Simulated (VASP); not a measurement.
# Ba3InBP2 (I-4m2) in VASP: single point with PBE

Aim: the single point of Ba3InBP2 with PBE.

Program: VASP 6.6.1. These are calculated values, not measurements. Logs are shortened: lines on timing, memory, paths and dates and some standing lists are left out, and cuts for length are marked.

## 1. The cell of the first run

It takes space group I-4m2 (No. 119, tetragonal). Conventional cell: a = 6.352 Å, b = 6.352 Å, c = 10.061 Å, α = 90.00°, β = 90.00°, γ = 90.00°. Ba (site symmetry -4m2) has 2 P at 3.21 Å and 4 Ba at 3.30 Å and 4 In at 4.05 Å within 4.2 Å. Ba (site symmetry 2mm) has 3 Ba at 3.24 to 3.30 Å and 2 B at 3.30 Å and 6 P at 3.31 to 4.18 Å and 1 In at 3.41 Å within 4.3 Å. In (site symmetry -4m2) has 4 P at 3.25 Å and 6 Ba at 3.41 to 4.05 Å and 4 B at 4.05 Å within 4.3 Å. B (site symmetry -4m2) has 2 P at 1.82 Å within 2.4 Å. Within 2.4 Å of P (site symmetry 2mm) lie 1 B at 1.82 Å.

The cell was generated, and may not be a known phase.

## 2. Single point, PBE

File INCAR:

```
SYSTEM = Ba3InBP2
ALGO = Normal
EDIFF = 1E-6
ENCUT = 500
GGA = PE
GGA_COMPAT = .False.
ISIF = 2
ISMEAR = 0
LASPH = .True.
LCHARG = .False.
LREAL = .False.
LWAVE = .False.
NBANDS = 37
NELM = 120
PREC = Accurate
SIGMA = 0.2
```

File KPOINTS:

```
k-points
0
Gamma
  3 3 3
  0 0 0
```

File POSCAR:

```
Ba3InBP2
1.0
   -3.1762001273      3.1762001273      5.0306477476
    3.1762001273     -3.1762001273      5.0306477476
    3.1762001273      3.1762001273     -5.0306477476
Ba In B P
3 1 1 2
Direct
    0.0000000000      0.0000000000      0.0000000000
    0.5887765177      0.0887765177      0.5000000000
    0.9112234823      0.4112234823      0.5000000000
    0.2500000000      0.7500000000      0.5000000000
    0.5000000000      0.5000000000      0.0000000000
    0.3191942236      0.3191942236      0.0000000000
    0.6808057764      0.6808057764      0.0000000000
```

Potentials or basis: VASP PAW PBE potentials, release 64 (Ba_sv, In_d, B, P).

Command:

```console
$ cat potpaw_PBE.64/Ba_sv/POTCAR potpaw_PBE.64/In_d/POTCAR potpaw_PBE.64/B/POTCAR potpaw_PBE.64/P/POTCAR > POTCAR
$ mpirun -np 1 vasp_std > vasp.out
```

OUTCAR:

```text
SYSTEM = Ba3InBP2
   EDIFF = 1E-6
   ENCUT = 500
   GGA = PE
   ISIF = 2
   ISMEAR = 0
   LASPH = .True.
   LREAL = .False.
   NELM = 120
   PREC = Accurate

 ion  position               nearest neighbor table
   1  0.000  0.000  0.000-   6 3.21   7 3.21   2 3.30   3 3.30   2 3.30   3 3.30   4 4.05   4 4.05
                             4 4.05   4 4.05
   2  0.589  0.089  0.500-   3 3.24   1 3.30   5 3.30   5 3.30   1 3.30   7 3.31   7 3.31   4 3.41

   3  0.911  0.411  0.500-   2 3.24   1 3.30   5 3.30   1 3.30   5 3.30   6 3.31   6 3.31   4 3.41

   4  0.250  0.750  0.500-   6 3.25   7 3.25   6 3.25   7 3.25   3 3.41   2 3.41   1 4.05   1 4.05
                             1 4.05   1 4.05
   5  0.500  0.500  0.000-   6 1.82   7 1.82   2 3.30   3 3.30   2 3.30   3 3.30
   6  0.319  0.319  0.000-   5 1.82   1 3.21   4 3.25   4 3.25   3 3.31   3 3.31
   7  0.681  0.681  0.000-   5 1.82   1 3.21   4 3.25   4 3.25   2 3.31   2 3.31

  LATTYP: Found a body centered tetragonal cell.
 ALAT       =     6.3524002546
 C/A-ratio  =     1.5838572968

  Lattice vectors:

 A1 = (  -3.1762001273,   3.1762001273,   5.0306477476)
 A2 = (   3.1762001273,  -3.1762001273,   5.0306477476)
 A3 = (   3.1762001273,   3.1762001273,  -5.0306477476)

Analysis of symmetry for initial positions (statically):
=====================================================================
 Subroutine PRICEL returns:
 Original cell was already a primitive cell.

 Routine SETGRP: Setting up the symmetry group for a
 body centered tetragonal supercell.

 Subroutine GETGRP returns: Found  8 space group operations
 (whereof  8 operations were pure point group operations)
 out of a pool of 16 trial point group operations.

The static configuration has the point symmetry D_2d.

Analysis of symmetry for dynamics (positions and initial velocities):
=====================================================================
 Subroutine PRICEL returns:
 Original cell was already a primitive cell.

 Routine SETGRP: Setting up the symmetry group for a
 body centered tetragonal supercell.

 Subroutine GETGRP returns: Found  8 space group operations
 (whereof  8 operations were pure point group operations)
 out of a pool of 16 trial point group operations.

The dynamic configuration has the point symmetry D_2d.

 Subroutine INISYM returns: Found  8 space group operations
 (whereof  8 operations are pure point group operations),
 and found     1 'primitive' translations

[... 91 lines left out ...]
   ISIF   =      2    stress and relaxation
   ISYM   =      2    0-nonsym 1-usesym 2-fastsym
   POTIM  = 0.5000    time-step for ionic-motion
   TEBEG  =    0.0;   TEEND  =   0.0 temperature during run
   PSTRESS=    0.0 pullay stress
   NELECT =      56.0000    total number of electrons
   NUPDOWN=      -1.0000    fix difference up-down
   EMIN   =  10.00;   EMAX   =-10.00  energy-range for DOS
   EFERMI =   0.00;   METHOD = LEGACY
   ISMEAR =     0;   SIGMA  =   0.20  broadening in eV -4-tet -1-fermi 0-gaus
   EFERMI_NEDOS =   21; number of points for ismear=-14 and -15
   IALGO  =     38    algorithm
   IMIX   =      4    mixing-type and parameters
     AMIX     =   0.40;   BMIX     =  1.00
     AMIX_MAG =   1.60;   BMIX_MAG =  1.00
  volume/ion in A,a.u.               =      29.00       195.70
  Fermi-wavevector in a.u.,A,eV,Ry     =   1.065707  2.013893 15.452551  1.135730
  Thomas-Fermi vector in A             =   2.201267
   LORBIT       =      0    0 simple, 1 ext, 2 COOP (PROOUT), +10 PAW based schemes
   GGA     = PE    functional components
   LHFCALC =     F    Hartree Fock is set to
   AEXX    =    0.0000 exact exchange contribution
   IVDW    =     0    specifies the selected vdW correction
   LEPSILON=     F    determine dielectric tensor
   LRPA    =     F    only Hartree local field effects (RPA)
 non-spin polarized calculation
 Gauss-broadening in eV      SIGMA  =   0.20
  energy-cutoff  :      500.00
  volume of cell :      203.00
 maximum number of plane-waves:      5183
 NGX is ok and might be reduce to    50

 number of electron      56.0000006 magnetization

 Free energy of the ion-electron system (eV)
  ---------------------------------------------------
  ext. energy  EPLUGINS =         0.00000000
  ---------------------------------------------------
  free energy    TOTEN  =       -25.58325163 eV

  energy without entropy =      -25.46404846  energy(sigma->0) =      -25.52365004

 E-fermi :   4.2196     XC(G=0):  -9.1926

 val. band max:        4.1391765651   @ k =  -0.3333   0.3333   0.3333
 cond. band min:       4.2357409851   @ k =   0.3333   0.3333  -0.0000
 fundamental gap:      0.0965644200
 Fermi energy:         4.2196406120

 k-point     1 :       0.0000    0.0000    0.0000
  band No.  band energies     occupation
      1     -24.8291      2.00000
      2     -24.2643      2.00000
      3     -24.2315      2.00000
      4     -11.1058      2.00000
      5     -11.1058      2.00000
      6     -10.5138      2.00000
[... 229 lines left out ...]
     36       6.9578      0.00000
     37       7.5780      0.00000

------------------------ aborting loop because EDIFF is reached ----------------------------------------

  FORCE on cell =-STRESS in cart. coord.  units (eV):
  Direction    XX          YY          ZZ          XY          YZ          ZX
  --------------------------------------------------------------------------------------
  -------------------------------------------------------------------------------------
  Total        0.8165982      0.8165982      0.9921897      0.0000000      0.0000000      0.0000000
  in kB        6.4449478      6.4449478      7.8307917      0.0000000      0.0000000      0.0000000
  external PRESSURE =       6.9068958 kB  Pullay stress =       0.0000000 kB

 VOLUME and BASIS-vectors are now :
 -----------------------------------------------------------------------------
  energy-cutoff  :      500.00
  volume of cell :      203.00
      direct lattice vectors                 reciprocal lattice vectors
    -3.176200127  3.176200127  5.030647748     0.000000000  0.157420811  0.099390779
     3.176200127 -3.176200127  5.030647748     0.157420811  0.000000000  0.099390779
     3.176200127  3.176200127 -5.030647748     0.157420811  0.157420811  0.000000000

 POSITION                                       TOTAL-FORCE (eV/Angst)
 -----------------------------------------------------------------------------------
      0.00000      0.00000      0.00000        -0.000000      0.000000     -0.000000
      0.00000      3.17620      0.89321         0.000000      0.000000     -0.077059
      0.00000      3.17620      4.13744         0.000000      0.000000      0.077059
      3.17620     -0.00000      2.51532        -0.000000      0.000000     -0.000000
      0.00000      0.00000      5.03065        -0.000000      0.000000     -0.000000
      0.00000      0.00000      3.21151         0.000000     -0.000000      0.044001
      0.00000      0.00000      6.84979         0.000000     -0.000000     -0.044001
 -----------------------------------------------------------------------------------
    total drift:                                0.000000     -0.000000      0.000000

  FREE ENERGIE OF THE ION-ELECTRON SYSTEM (eV)
  ---------------------------------------------------
  free  energy   TOTEN  =       -25.5832516253 eV

  energy  without entropy=      -25.4640484635  energy(sigma->0) =      -25.52365004
```

Run time: 2.3 min. Hardware: 1 thread of Intel Xeon (Emerald Rapids), shared host; peak memory 0.37 GiB.

What came out:

- Free energy: -25.5833 eV
- Pressure: 0.7 GPa
- Largest force: 0.077 eV/Å
- Band gap on the k mesh: zero (bands 28 and 29 overlap by 0.63 eV)

Forces in eV/Å, atoms in the order of the input:
```
Ba   0.000  0.000  0.000
Ba   0.000  0.000 -0.077
Ba   0.000  0.000  0.077
In   0.000  0.000  0.000
B    0.000  0.000  0.000
P    0.000  0.000  0.044
P    0.000  0.000 -0.044
```

Stress tensor (GPa, compression positive):
```
0.64 0.00 0.00
0.00 0.64 0.00
0.00 0.00 0.78
```

Levels at points of the mesh, in eV from the Fermi level:
```
           k point  band 26  band 27  band 28  band 29  band 30  band 31
(0.00, 0.00, 0.00)    -2.51    -0.91     0.15     0.51     0.90     0.94
```

Caveat: the k points lie up to 0.39 Å⁻¹ apart, too coarse for converged energies and pressures of a metal; spin-orbit coupling is left out, which moves the levels of the heavy elements.

The gap in the log of VASP goes by the Fermi energy; the results here count the filled bands.